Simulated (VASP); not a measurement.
# Si2W (I4/mmm) in VASP: single point with LDA

Aim: the single point of Si2W with LDA.

Program: VASP 6.6.1. These are calculated values, not measurements. Logs are shortened: lines on timing, memory, paths and dates and some standing lists are left out, and cuts for length are marked.

### Step 1. The cell of the first run

The structure is tetragonal, space group I4/mmm (No. 139). The conventional cell has a = 3.215 Å, b = 3.215 Å, c = 7.802 Å, α = 90.00°, β = 90.00°, γ = 90.00°. Si (site symmetry 4mm) has 9 Si at 2.57 to 3.21 Å and 5 W at 2.61 Å within 3.4 Å. Within 3.4 Å of W (site symmetry 4/mmm) lie 10 Si at 2.61 Å and 4 W at 3.21 Å.

### Step 2. Single point, LDA

File INCAR:

```
PREC = Accurate ; ENCUT = 500
EDIFF = 1E-6 ; ISMEAR = 0
SIGMA = 0.1 ; LREAL = F
LASPH = T ; NELM = 120
ALGO = Normal ; ISIF = 2
LWAVE = F ; LCHARG = F
NBANDS = 18 ; GGA_COMPAT = F
```

File KPOINTS:

```
regular mesh
0
Gamma
  8 8 8
```

File POSCAR:

```
Si2W
1.0
   -1.6073666700      1.6073666700      3.9010319200
    1.6073666700     -1.6073666700      3.9010319200
    1.6073666700      1.6073666700     -3.9010319200
Si W
2 1
Direct
    0.3349898400      0.3349898400      0.0000000000
    0.6650101600      0.6650101600      0.0000000000
    0.0000000000      0.0000000000      0.0000000000
```

Potentials or basis: VASP PAW LDA potentials, release 64 (Si, W_sv).

Command:

```console
$ cat potpaw_LDA.64/Si/POTCAR potpaw_LDA.64/W_sv/POTCAR > POTCAR
$ mpirun -np 1 vasp_std > vasp.out
```

OUTCAR:

```text
PREC = Accurate
   ENCUT = 500
   EDIFF = 1E-6
   ISMEAR = 0
   LREAL = F
   LASPH = T
   NELM = 120
   ISIF = 2

 ion  position               nearest neighbor table
   1  0.335  0.335  0.000-   2 2.57   3 2.61   3 2.61   3 2.61   3 2.61   3 2.61   2 2.63   2 2.63
                             2 2.63   2 2.63
   2  0.665  0.665  0.000-   1 2.57   3 2.61   3 2.61   3 2.61   3 2.61   3 2.61   1 2.63   1 2.63
                             1 2.63   1 2.63
   3  0.000  0.000  0.000-   2 2.61   2 2.61   2 2.61   1 2.61   2 2.61   1 2.61   1 2.61   1 2.61
                             1 2.61   2 2.61

  LATTYP: Found a body centered tetragonal cell.
 ALAT       =     3.2147333400
 C/A-ratio  =     2.4269707670

  Lattice vectors:

 A1 = (  -1.6073666700,   1.6073666700,   3.9010319200)
 A2 = (   1.6073666700,  -1.6073666700,   3.9010319200)
 A3 = (   1.6073666700,   1.6073666700,  -3.9010319200)

Analysis of symmetry for initial positions (statically):
=====================================================================
 Subroutine PRICEL returns:
 Original cell was already a primitive cell.

 Routine SETGRP: Setting up the symmetry group for a
 body centered tetragonal supercell.

 Subroutine GETGRP returns: Found 16 space group operations
 (whereof 16 operations were pure point group operations)
 out of a pool of 16 trial point group operations.

The static configuration has the point symmetry D_4h.

Analysis of symmetry for dynamics (positions and initial velocities):
=====================================================================
 Subroutine PRICEL returns:
 Original cell was already a primitive cell.

 Routine SETGRP: Setting up the symmetry group for a
 body centered tetragonal supercell.

 Subroutine GETGRP returns: Found 16 space group operations
 (whereof 16 operations were pure point group operations)
 out of a pool of 16 trial point group operations.

The dynamic configuration has the point symmetry D_4h.

 Subroutine INISYM returns: Found 16 space group operations
 (whereof 16 operations are pure point group operations),
 and found     1 'primitive' translations

----------------------------------------------------------------------------------------

                                     Primitive cell

[... 89 lines left out ...]
   LASPH  =      T    aspherical Exc in radial PAW
   ENCUT  =  500.0 eV  36.75 Ry    6.06 a.u.   8.23  8.23  8.23*2*pi/ulx,y,z
   NELM   =    120;   NELMIN=  2; NELMDL= -5     # of ELM steps
   EDIFF  = 0.1E-05   stopping-criterion for ELM
   LREAL  =      F    real-space projection
   EDIFFG = 0.1E-04   stopping-criterion for IOM
   NSW    =      0    number of steps for IOM
   IBRION =     -1    ionic relax: 0-MD 1-quasi-New 2-CG
   NFREE  =      0    steps in history (QN), initial steepest desc. (CG)
   ISIF   =      2    stress and relaxation
   ISYM   =      2    0-nonsym 1-usesym 2-fastsym
   POTIM  = 0.5000    time-step for ionic-motion
   TEBEG  =    0.0;   TEEND  =   0.0 temperature during run
   PSTRESS=    0.0 pullay stress
   NELECT =      22.0000    total number of electrons
   NUPDOWN=      -1.0000    fix difference up-down
   EMIN   =  10.00;   EMAX   =-10.00  energy-range for DOS
   EFERMI =   0.00;   METHOD = LEGACY
   ISMEAR =     0;   SIGMA  =   0.10  broadening in eV -4-tet -1-fermi 0-gaus
   EFERMI_NEDOS =   21; number of points for ismear=-14 and -15
   IALGO  =     38    algorithm
   IMIX   =      4    mixing-type and parameters
     AMIX     =   0.40;   BMIX     =  1.00
     AMIX_MAG =   1.60;   BMIX_MAG =  1.00
  volume/ion in A,a.u.               =      13.44        90.69
  Fermi-wavevector in a.u.,A,eV,Ry     =   1.337804  2.528084 24.350624  1.789720
  Thomas-Fermi vector in A             =   2.466324
   LORBIT       =      0    0 simple, 1 ext, 2 COOP (PROOUT), +10 PAW based schemes
   GGA     = CA    functional components
   LHFCALC =     F    Hartree Fock is set to
   AEXX    =    0.0000 exact exchange contribution
   IVDW    =     0    specifies the selected vdW correction
   LEPSILON=     F    determine dielectric tensor
   LRPA    =     F    only Hartree local field effects (RPA)
 non-spin polarized calculation
 Gauss-broadening in eV      SIGMA  =   0.10
  energy-cutoff  :      500.00
  volume of cell :       40.32
 maximum number of plane-waves:      1046
 NGX is ok and might be reduce to    36

 number of electron      21.9999999 magnetization

 Free energy of the ion-electron system (eV)
  ---------------------------------------------------
  ext. energy  EPLUGINS =         0.00000000
  ---------------------------------------------------
  free energy    TOTEN  =       -27.34755866 eV

  energy without entropy =      -27.34637902  energy(sigma->0) =      -27.34696884

 E-fermi :  11.8034     XC(G=0): -12.6596

 val. band max:       11.6722993480   @ k =  -0.2500  -0.3750   0.2500
 cond. band min:      11.8358733908   @ k =  -0.3750   0.5000   0.3750
 fundamental gap:      0.1635740428
 Fermi energy:        11.8033701320

 k-point     1 :       0.0000    0.0000    0.0000
  band No.  band energies     occupation
      1     -61.4654      2.00000
      2     -25.9944      2.00000
      3     -25.9659      2.00000
      4     -25.9659      2.00000
      5      -2.0886      2.00000
      6       5.0983      2.00000
[... 481 lines left out ...]
      5       2.3082      2.00000
      6       2.8250      2.00000
[... 10 lines left out ...]
     17      18.9114      0.00000
     18      20.4083      0.00000

 [... further k-points ...]

------------------------ aborting loop because EDIFF is reached ----------------------------------------

  FORCE on cell =-STRESS in cart. coord.  units (eV):
  Direction    XX          YY          ZZ          XY          YZ          ZX
  --------------------------------------------------------------------------------------
  -------------------------------------------------------------------------------------
  Total       -1.1778839     -1.1778839     -0.8773921      0.0000000     -0.0000000      0.0000000
  in kB      -46.8105393    -46.8105393    -34.8686316      0.0000000     -0.0000000      0.0000000
  external PRESSURE =     -42.8299034 kB  Pullay stress =       0.0000000 kB

 VOLUME and BASIS-vectors are now :
 -----------------------------------------------------------------------------
  energy-cutoff  :      500.00
  volume of cell :       40.32
      direct lattice vectors                 reciprocal lattice vectors
    -1.607366670  1.607366670  3.901031920     0.000000000  0.311067791  0.128171215
     1.607366670 -1.607366670  3.901031920     0.311067791  0.000000000  0.128171215
     1.607366670  1.607366670 -3.901031920     0.311067791  0.311067791  0.000000000

 POSITION                                       TOTAL-FORCE (eV/Angst)
 -----------------------------------------------------------------------------------
      0.00000      0.00000      2.61361        -0.000000     -0.000000      0.034691
      0.00000      0.00000      5.18845         0.000000      0.000000     -0.034691
      0.00000      0.00000      0.00000        -0.000000     -0.000000     -0.000000
 -----------------------------------------------------------------------------------
    total drift:                               -0.000000      0.000000      0.000000

  FREE ENERGIE OF THE ION-ELECTRON SYSTEM (eV)
  ---------------------------------------------------
  free  energy   TOTEN  =       -27.3475586603 eV

  energy  without entropy=      -27.3463790218  energy(sigma->0) =      -27.34696884
```

Wall time 47 s (1 thread of Intel Xeon (Emerald Rapids), shared host); peak memory 0.19 GiB.

What came out:

```yaml
Free_energy: -27.3476 eV
Pressure: -4.3 GPa
Largest_force: 0.035 eV/Å
Band_gap_on_the_k_mesh: zero (bands 11 and 12 overlap by 1.17 eV)
```

Forces in eV/Å, atoms in the order of the input:
```
Si   0.000  0.000  0.035
Si   0.000  0.000 -0.035
W    0.000  0.000  0.000
```

Stress tensor (GPa, compression positive):
```
-4.68  0.00  0.00
 0.00 -4.68  0.00
 0.00  0.00 -3.49
```

Caveat: the cell stands under tension; spin-orbit coupling is left out, which moves the levels of the heavy elements.

The gap in the log of VASP goes by the Fermi energy; the results here count the filled bands.